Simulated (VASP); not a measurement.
# ZnB4 (P1) in VASP: single point with PBE

Aim: the single point of ZnB4 with PBE.

Program: VASP 6.6.1. These are calculated values, not measurements. Logs are shortened: lines on timing, memory, paths and dates and some standing lists are left out, and cuts for length are marked.

## Step 1: The cell of the first run

The typed cell holds 10 atoms: a = 3.576 Å, b = 3.734 Å, c = 8.345 Å, α = 87.40°, β = 87.49°, γ = 64.08°.

## Step 2: Single point, PBE

Contents of INCAR:

```
ALGO     = Fast           # electronic algorithm
EDIFF    = 1E-6           # SCF threshold, eV
ENCUT    = 520            # plane-wave cutoff, eV
GGA      = PE             # functional
ISIF     = 2              # what is computed and relaxed
ISMEAR   = 0              # smearing method
LASPH    = T              # aspherical terms in the spheres
LCHARG   = F              # write CHGCAR
LREAL    = F              # projectors in reciprocal space
LWAVE    = F              # write WAVECAR
NBANDS   = 35             # bands
NELM     = 100            # most SCF steps
PREC     = Accurate       # precision mode
SIGMA    = 0.1            # smearing width, eV
```

Contents of KPOINTS:

```
k-points
0
Gamma
  12 12 6
```

Contents of POSCAR:

```
ZnB4
1.0
    3.5763424939     -0.0100049281      0.0001542350
    1.6414325596      3.3534112691     -0.0091236897
    0.3663470278      0.2656053546      8.3322779805
Zn B
2 8
Direct
    0.4688078806      0.8980258032      0.4120290621
    0.9352675355      0.0789878439      0.9632780736
    0.8112840436      0.2501799023      0.3673136351
    0.3244179743      0.5078999545      0.8486747044
    0.5528266136      0.2993091897      0.2039192258
    0.7148678234      0.4258373600      0.7119614212
    0.8795276031      0.0886534988      0.5595574958
    0.2663576888      0.4209273484      0.0424735099
    0.0410466688      0.3233906186      0.2014433332
    0.0055961684      0.7067884808      0.6893495391
```

Potentials or basis: VASP PAW PBE potentials, release 64 (Zn, B).

On the command line:

```
> cat potpaw_PBE.64/Zn/POTCAR potpaw_PBE.64/B/POTCAR > POTCAR
> mpirun -np 1 vasp_std > vasp.out
```

OUTCAR:

```text
EDIFF = 1E-6
   ENCUT = 520
   GGA = PE
   ISIF = 2
   ISMEAR = 0
   LASPH = T
   LREAL = F
   NELM = 100
   PREC = Accurate

 ion  position               nearest neighbor table
   1  0.469  0.898  0.412-   3 2.17   3 2.17   3 2.22   7 2.24   7 2.31   5 2.34   9 2.41
   2  0.935  0.079  0.963-   4 2.21   8 2.22   8 2.25   4 2.29   8 2.29   9 2.34   5 2.35   6 2.39

   3  0.811  0.250  0.367-   5 1.64   9 1.65   7 1.68   1 2.17   1 2.17   1 2.22
   4  0.324  0.508  0.849-   8 1.66   6 1.69  10 1.71   2 2.21   2 2.29
   5  0.553  0.299  0.204-   3 1.64   8 1.65   9 1.79   9 1.79   1 2.34   2 2.35
   6  0.715  0.426  0.712-   4 1.69   7 1.73  10 1.77   2 2.39
   7  0.880  0.089  0.560-  10 1.66   3 1.68   6 1.73   1 2.24   1 2.31
   8  0.266  0.421  0.042-   9 1.63   5 1.65   4 1.66   2 2.22   2 2.25   2 2.29
   9  0.041  0.323  0.201-   8 1.63   3 1.65   5 1.79   5 1.79   2 2.34   1 2.41
  10  0.006  0.707  0.689-   7 1.66   4 1.71   6 1.77

  LATTYP: Found a triclinic cell.
 ALAT       =     3.7335976255
 B/A-ratio  =     1.0392856969
 C/A-ratio  =     2.2349906735
 COS(alpha) =     0.0033103568
 COS(beta)  =     0.0454497539
 COS(gamma) =     0.5593127249

  Lattice vectors:

 A1 = (   1.6414325596,   3.3534112691,  -0.0091236897)
 A2 = (  -1.9349099343,   3.3634161972,  -0.0092779247)
 A3 = (   0.3663470278,   0.2656053546,   8.3322779805)

Analysis of symmetry for initial positions (statically):
=====================================================================
 Subroutine PRICEL returns:
 Original cell was already a primitive cell.

 Routine SETGRP: Setting up the symmetry group for a
 triclinic supercell.

 Subroutine GETGRP returns: Found  1 space group operations
 (whereof  1 operations were pure point group operations)
 out of a pool of  2 trial point group operations.

The static configuration has the point symmetry C_1 .

Analysis of symmetry for dynamics (positions and initial velocities):
=====================================================================
 Subroutine PRICEL returns:
 Original cell was already a primitive cell.

 Routine SETGRP: Setting up the symmetry group for a
 triclinic supercell.

 Subroutine GETGRP returns: Found  1 space group operations
 (whereof  1 operations were pure point group operations)
 out of a pool of  2 trial point group operations.

The dynamic configuration has the point symmetry C_1 .

 Subroutine INISYM returns: Found  1 space group operations
 (whereof  1 operations are pure point group operations),
 and found     1 'primitive' translations

----------------------------------------------------------------------------------------

                                     Primitive cell

  volume of cell :     100.0740

  direct lattice vectors                    reciprocal lattice vectors
     3.576342494 -0.010004928  0.000154235     0.279233194 -0.136701011 -0.007919531
     1.641432560  3.353411269 -0.009123690     0.000833431  0.297769931 -0.009528560
     0.366347028  0.265605355  8.332277981    -0.000004256  0.000328583  0.120004912

  length of vectors
     3.576356492  3.733597626  8.344555872     0.311000100  0.297923514  0.120005362

  position of ions in fractional coordinates (direct lattice)
     0.468807881  0.898025803  0.412029062
     0.935267536  0.078987844  0.963278074
     0.811284044  0.250179902  0.367313635
     0.324417974  0.507899954  0.848674704
     0.552826614  0.299309190  0.203919226
     0.714867823  0.425837360  0.711961421
     0.879527603  0.088653499  0.559557496
     0.266357689  0.420927348  0.042473510
     0.041046669  0.323390619  0.201443333
     0.005596168  0.706788481  0.689349539

  ion indices of the primitive-cell ions
   primitive index   ion index
                 1           1
                 2           2
                 3           3
                 4           4
                 5           5
                 6           6
                 7           7
                 8           8
                 9           9
                10          10

----------------------------------------------------------------------------------------

 KPOINTS: k-points

Automatic generation of k-mesh.
 Grid dimensions read from file:
 generate k-points for:   12   12    6

 Generating k-lattice:

  Cartesian coordinates                     Fractional coordinates (reciprocal lattice)
     0.023269433 -0.011391751 -0.000659961     0.083333333 -0.000000000  0.000000000
     0.000069453  0.024814161 -0.000794047    -0.000000000  0.083333333  0.000000000
    -0.000000709  0.000054764  0.020000819     0.000000000  0.000000000  0.166666667

  Length of vectors
     0.025916675  0.024826959  0.020000894

  Shift w.r.t. Gamma in fractional coordinates (k-lattice)
     0.000000000  0.000000000  0.000000000

 Subroutine IBZKPT returns following result:
 ===========================================

 Found    436 irreducible k-points:

 Following reciprocal coordinates:
            Coordinates               Weight
  0.000000  0.000000  0.000000      1.000000
  0.083333 -0.000000 -0.000000      2.000000
  0.166667 -0.000000 -0.000000      2.000000
  0.250000 -0.000000 -0.000000      2.000000
  0.333333 -0.000000 -0.000000      2.000000
  0.416667 -0.000000 -0.000000      2.000000
[... 16 lines left out ...]
  0.250000  0.166667 -0.000000      2.000000
  0.333333  0.166667 -0.000000      2.000000
 [... further k-points ...]
   k-points           NKPTS =    436   k-points in BZ     NKDIM =    436   number of bands    NBANDS=     35
   number of dos      NEDOS =    301   number of ions     NIONS =     10
   total plane-waves  NPLWV =  50176
   dimension x,y,z NGX =    28 NGY =   28 NGZ =   64
   dimension x,y,z NGXF=    56 NGYF=   56 NGZF=  128
   ions per type =               2   8
   NGX,Y,Z   is equivalent  to a cutoff of  13.02, 12.47, 12.75 a.u.
   NGXF,Y,Z  is equivalent  to a cutoff of  26.03, 24.94, 25.50 a.u.
 SYSTEM =  unknown system
   PREC   = accura    normal or accurate (medium, high low for compatibility)
   ISTART =      0    job   : 0-new  1-cont  2-samecut
   ICHARG =      2    charge: 1-file 2-atom 10-const
   ISPIN  =      1    spin polarized calculation?
   LNONCOLLINEAR =      F non collinear calculations
   LSORBIT =      F    spin-orbit coupling
   LASPH  =      T    aspherical Exc in radial PAW
   ENCUT  =  520.0 eV  38.22 Ry    6.18 a.u.   6.65  6.94 15.52*2*pi/ulx,y,z
   NELM   =    100;   NELMIN=  2; NELMDL= -5     # of ELM steps
   EDIFF  = 0.1E-05   stopping-criterion for ELM
   LREAL  =      F    real-space projection
   EDIFFG = 0.1E-04   stopping-criterion for IOM
   NSW    =      0    number of steps for IOM
   IBRION =     -1    ionic relax: 0-MD 1-quasi-New 2-CG
   NFREE  =      0    steps in history (QN), initial steepest desc. (CG)
   ISIF   =      2    stress and relaxation
   ISYM   =      2    0-nonsym 1-usesym 2-fastsym
   POTIM  = 0.5000    time-step for ionic-motion
   TEBEG  =    0.0;   TEEND  =   0.0 temperature during run
   PSTRESS=    0.0 pullay stress
   NELECT =      48.0000    total number of electrons
   NUPDOWN=      -1.0000    fix difference up-down
   EMIN   =  10.00;   EMAX   =-10.00  energy-range for DOS
   EFERMI =   0.00;   METHOD = LEGACY
   ISMEAR =     0;   SIGMA  =   0.10  broadening in eV -4-tet -1-fermi 0-gaus
   EFERMI_NEDOS =   21; number of points for ismear=-14 and -15
   IALGO  =     68    algorithm
   IMIX   =      4    mixing-type and parameters
     AMIX     =   0.40;   BMIX     =  1.00
     AMIX_MAG =   1.60;   BMIX_MAG =  1.00
  volume/ion in A,a.u.               =      10.01        67.53
  Fermi-wavevector in a.u.,A,eV,Ry     =   1.281489  2.421663 22.343675  1.642214
  Thomas-Fermi vector in A             =   2.413856
   LORBIT       =      0    0 simple, 1 ext, 2 COOP (PROOUT), +10 PAW based schemes
   GGA     = PE    functional components
   LHFCALC =     F    Hartree Fock is set to
   AEXX    =    0.0000 exact exchange contribution
   IVDW    =     0    specifies the selected vdW correction
   LEPSILON=     F    determine dielectric tensor
   LRPA    =     F    only Hartree local field effects (RPA)
 non-spin polarized calculation
 RMM-DIIS sequential band-by-band and
 Gauss-broadening in eV      SIGMA  =   0.10
  energy-cutoff  :      520.00
  volume of cell :      100.07
 maximum number of plane-waves:      2724
   NGX = 13   NGY = 13   NGZ = 31

 number of electron      48.0000005 magnetization

 Free energy of the ion-electron system (eV)
  ---------------------------------------------------
  ext. energy  EPLUGINS =         0.00000000
  ---------------------------------------------------
  free energy    TOTEN  =       -51.29419555 eV

  energy without entropy =      -51.28446778  energy(sigma->0) =      -51.28933166

 E-fermi :   3.8997     XC(G=0): -10.9278

 val. band max:        3.8972829715   @ k =   0.1667   0.2500   0.3333
 cond. band min:       3.9006694361   @ k =  -0.0000   0.5000   0.3333
 fundamental gap:      0.0033864646
 Fermi energy:         3.8996701773

 k-point     1 :       0.0000    0.0000    0.0000
  band No.  band energies     occupation
      1      -9.6536      2.00000
      2      -8.0976      2.00000
      3      -7.3441      2.00000
      4      -4.4381      2.00000
      5      -4.1523      2.00000
      6      -3.7528      2.00000
[... 27 lines left out ...]
     34      10.2400      0.00000
     35      10.4583      0.00000

 k-point     2 :       0.0833   -0.0000   -0.0000
  band No.  band energies     occupation
      1      -9.5818      2.00000
      2      -8.0290      2.00000
      3      -7.2790      2.00000
      4      -4.4149      2.00000
      5      -4.2221      2.00000
      6      -3.7864      2.00000
[... 27 lines left out ...]
     34      10.3505      0.00000
     35      10.7071      0.00000

 k-point     3 :       0.1667   -0.0000   -0.0000
  band No.  band energies     occupation
      1      -9.3688      2.00000
      2      -7.8250      2.00000
      3      -7.0954      2.00000
      4      -4.4573      2.00000
      5      -4.3385      2.00000
      6      -3.8523      2.00000
[... 27 lines left out ...]
     34      10.5321      0.00000
     35      11.1066      0.00000

 k-point     4 :       0.2500   -0.0000   -0.0000
  band No.  band energies     occupation
      1      -9.0222      2.00000
      2      -7.4913      2.00000
      3      -6.8424      2.00000
      4      -4.7922      2.00000
      5      -4.3047      2.00000
      6      -3.9532      2.00000
[... 27 lines left out ...]
     34      10.7301      0.00000
     35      11.2921      0.00000

 k-point     5 :       0.3333   -0.0000   -0.0000
  band No.  band energies     occupation
      1      -8.5574      2.00000
      2      -7.0417      2.00000
      3      -6.6689      2.00000
      4      -5.1524      2.00000
      5      -4.3710      2.00000
      6      -4.1140      2.00000
[... 638 lines left out ...]
 k-point    22 :       0.1667    0.1667   -0.0000
  band No.  band energies     occupation
      1      -9.3525      2.00000
      2      -7.8237      2.00000
      3      -7.0689      2.00000
      4      -4.5299      2.00000
      5      -4.2461      2.00000
      6      -3.7902      2.00000
[... 27 lines left out ...]
     34      10.4534      0.00000
     35      11.1633      0.00000

 k-point    23 :       0.2500    0.1667   -0.0000
  band No.  band energies     occupation
      1      -9.1042      2.00000
      2      -7.5981      2.00000
      3      -6.8904      2.00000
      4      -4.7600      2.00000
      5      -4.3035      2.00000
      6      -3.8139      2.00000
[... 27 lines left out ...]
     34      10.4652      0.00000
     35      11.3190      0.00000

 k-point    24 :       0.3333    0.1667   -0.0000
  band No.  band energies     occupation
      1      -8.7253      2.00000
      2      -7.2510      2.00000
      3      -6.6983      2.00000
      4      -5.0928      2.00000
      5      -4.3270      2.00000
      6      -3.8861      2.00000
[... 27 lines left out ...]
     34      10.4748      0.00000
     35      11.9218      0.00000

 [... further k-points ...]

------------------------ aborting loop because EDIFF is reached ----------------------------------------

  FORCE on cell =-STRESS in cart. coord.  units (eV):
  Direction    XX          YY          ZZ          XY          YZ          ZX
  --------------------------------------------------------------------------------------
  -------------------------------------------------------------------------------------
  Total        0.0990156      0.1156275      0.1331092     -0.0232553     -0.0071917      0.0022094
  in kB        1.5852331      1.8511879      2.1310689     -0.3723163     -0.1151387      0.0353727
  external PRESSURE =       1.8558300 kB  Pullay stress =       0.0000000 kB

 VOLUME and BASIS-vectors are now :
 -----------------------------------------------------------------------------
  energy-cutoff  :      520.00
  volume of cell :      100.07
      direct lattice vectors                 reciprocal lattice vectors
     3.576342494 -0.010004928  0.000154235     0.279233194 -0.136701011 -0.007919531
     1.641432560  3.353411269 -0.009123690     0.000833431  0.297769931 -0.009528560
     0.366347028  0.265605355  8.332277981    -0.000004256  0.000328583  0.120004912

 POSITION                                       TOTAL-FORCE (eV/Angst)
 -----------------------------------------------------------------------------------
      3.30161      3.11620      3.42502         0.000642     -0.016670      0.006302
      3.82738      0.51137      8.02572         0.004585     -0.003173     -0.003959
      3.44665      0.92840      3.05840        -0.000015     -0.000855     -0.001254
      2.30482      1.92536      7.06681        -0.001611     -0.008623     -0.010681
      2.54310      1.05234      1.69647        -0.001362      0.010228      0.005201
      3.51642      1.60996      5.92849        -0.002721      0.005105     -0.005698
      3.49600      0.43711      4.66172        -0.001136      0.010974      0.008097
      1.65907      1.42016      0.35010         0.000492      0.003484     -0.000738
      0.75142      1.13756      1.67554        -0.000323      0.003186      0.001779
      1.43270      2.55319      5.73740         0.001448     -0.003657      0.000951
 -----------------------------------------------------------------------------------
    total drift:                                0.001164      0.001272     -0.000198

  FREE ENERGIE OF THE ION-ELECTRON SYSTEM (eV)
  ---------------------------------------------------
  free  energy   TOTEN  =       -51.2941955462 eV

  energy  without entropy=      -51.2844677817  energy(sigma->0) =      -51.28933166
```

Wall time 45 min (1 thread of Oxide Virtual Turin-like, shared host); peak memory 1.1 GiB.

What came out:

```
Free energy            : -51.2942 eV
Pressure               : 0.2 GPa
Largest force          : 0.018 eV/Å
Band gap on the k mesh : zero (bands 24 and 25 overlap by 0.56 eV)
```

Forces on the atoms (eV/Å):
```
Zn   0.001 -0.017  0.006
Zn   0.005 -0.003 -0.004
B    0.000 -0.001 -0.001
B   -0.002 -0.009 -0.011
B   -0.001  0.010  0.005
B   -0.003  0.005 -0.006
B   -0.001  0.011  0.008
B    0.000  0.003 -0.001
B    0.000  0.003  0.002
B    0.001 -0.004  0.001
```

Levels at points of the mesh, in eV from the Fermi level:
| k point | band 21 | band 22 | band 23 | band 24 | band 25 | band 26 | band 27 | band 28 |
| --- | --- | --- | --- | --- | --- | --- | --- | --- |
| (0.00, 0.00, 0.00) | -1.79 | -1.38 | -0.75 | -0.23 | 0.26 | 1.43 | 1.63 | 2.75 |
| (0.50, 0.00, 0.00) | -3.11 | -2.34 | -1.73 | -1.26 | 0.95 | 1.71 | 3.22 | 3.42 |
| (0.00, 0.50, 0.00) | -2.88 | -2.53 | -2.08 | -1.23 | -0.32 | 2.51 | 3.08 | 3.69 |
| (0.50, 0.50, 0.00) | -3.40 | -2.50 | -1.58 | -1.23 | -0.20 | 1.01 | 2.18 | 3.48 |
| (0.00, 0.00, 0.50) | -1.73 | -1.58 | -0.84 | -0.38 | 0.00 | 1.58 | 2.01 | 3.04 |
| (0.50, 0.00, 0.50) | -2.71 | -2.15 | -1.51 | -1.31 | 0.85 | 2.04 | 2.56 | 2.84 |
| (0.00, 0.50, 0.50) | -3.11 | -2.25 | -1.80 | -1.03 | 0.09 | 2.19 | 2.97 | 4.15 |
| (0.50, 0.50, 0.50) | -3.41 | -2.08 | -1.83 | -0.87 | 0.09 | 1.18 | 2.04 | 3.04 |
